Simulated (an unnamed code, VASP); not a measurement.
## Hg: VASP beside the unnamed code

POSCAR

```
Hg
1.0
    3.3229906221      0.0000000000      0.0000000000
    1.6599085866      2.8910155922      0.0000000000
    0.0086152135      1.8446481786      8.4639317821
Hg
1
Direct
    0.5000000000      0.0000000000      0.0000000000
```

INCAR.step1

```
SYSTEM = Hg
PREC = Accurate ; ENCUT = 520
ISMEAR = 0 ; SIGMA = 0.02
LREAL = .False. ; LASPH = .True.
NELM = 100 ; NBANDS = 12
GGA = PE ; ALGO = Normal
EDIFF = 1E-4 ; LWAVE = .True.
LCHARG = .False.
```

File INCAR.step2:

```
SYSTEM = Hg
PREC = Accurate ; ENCUT = 520
EDIFF = 1E-6 ; ISMEAR = 0
SIGMA = 0.02 ; LREAL = .False.
LASPH = .True. ; NELM = 100
ALGO = Normal ; ISIF = 2
LWAVE = .False. ; LCHARG = .False.
METAGGA = R2SCAN ; LMIXTAU = .True.
NBANDS = 12 ; ISTART = 1
```

File KPOINTS:

```
Automatic mesh
0
Gamma
  10 10 4
  0 0 0
```

Input for the unnamed code:

```yaml
crystal:
  lattice:
    - [3.3229906221, 0.0, 0.0]
    - [1.6599085866, 2.8910155922, 0.0]
    - [0.0086152135, 1.8446481786, 8.4639317821]
  atoms:
    - { symbol: Hg, position: [0.5, 0.0, 0.0] }
basis:
  ecutwfc: 500
kpoints:
  mp_grid: { grid: [10, 10, 4] }
hamiltonian:
  xc: r2scan
scf:
  occupations: { method: gaussian, width: 0.02 }
output:
  forces: true
  stress: true
  eigenvalues: true
  write_density: true
  write_potential: true
  elf: true
  volumetric_format: npy
```

Alike in both runs: task single point; functional r2SCAN; k mesh 10 × 10 × 4; occupations gaussian, width 0.02 eV; no spin polarisation.

|  | VASP | unnamed code |
| --- | --- | --- |
| version | VASP 6.6.1 | unnamed code |
| potentials or method | VASP PAW PBE potentials, release 64 (Hg) | scalar-relativistic, plane waves, PAW |
| plane-wave cutoff (eV) | 520 | 500 |
| valence electrons in the cell | 12 | 20 |

|  | VASP | unnamed code | unnamed code less VASP |
| --- | --- | --- | --- |
| gap on the k mesh at the Fermi level (eV) | 1.46 | 1.45 | -0.012 |
| least direct gap on the mesh (eV) | 1.79 | 1.78 | -0.016 |
| pressure (GPa) | 0.2 | 0.1 | -0.02 |
| traceless stress, the component that is largest in VASP (GPa) | -0.19 | -0.14 | +0.048 |

VASP's potentials were made for PBE, not for r2SCAN. VASP's potentials hold 12 valence electrons a cell and the unnamed code's 20, so a difference there can come from the potentials and not from the codes. The unnamed code's warnings: xc potential rough in thin density.

Spin-orbit coupling is off throughout.

Time and hardware:

|  | VASP | unnamed code |
| --- | --- | --- |
| wall time | not given | 63 s |
| run on | 1 core | 1 thread |
| processor | Intel Xeon Platinum 8259CL (Skylake/Cascade Lake) | not recorded |
| launch command | `mpirun -np 1 vasp_std > vasp.out` | `dft run input.yaml --threads 1 --pin off --max-ram 1331MiB --backend cpu --events-out ev --progress --plain --runs-dir out` |

Each time is that of a single run on a host shared with other jobs, which can slow it. A time includes anything else that the run computed. The unnamed code was a development build. These times show the scale of the cost.
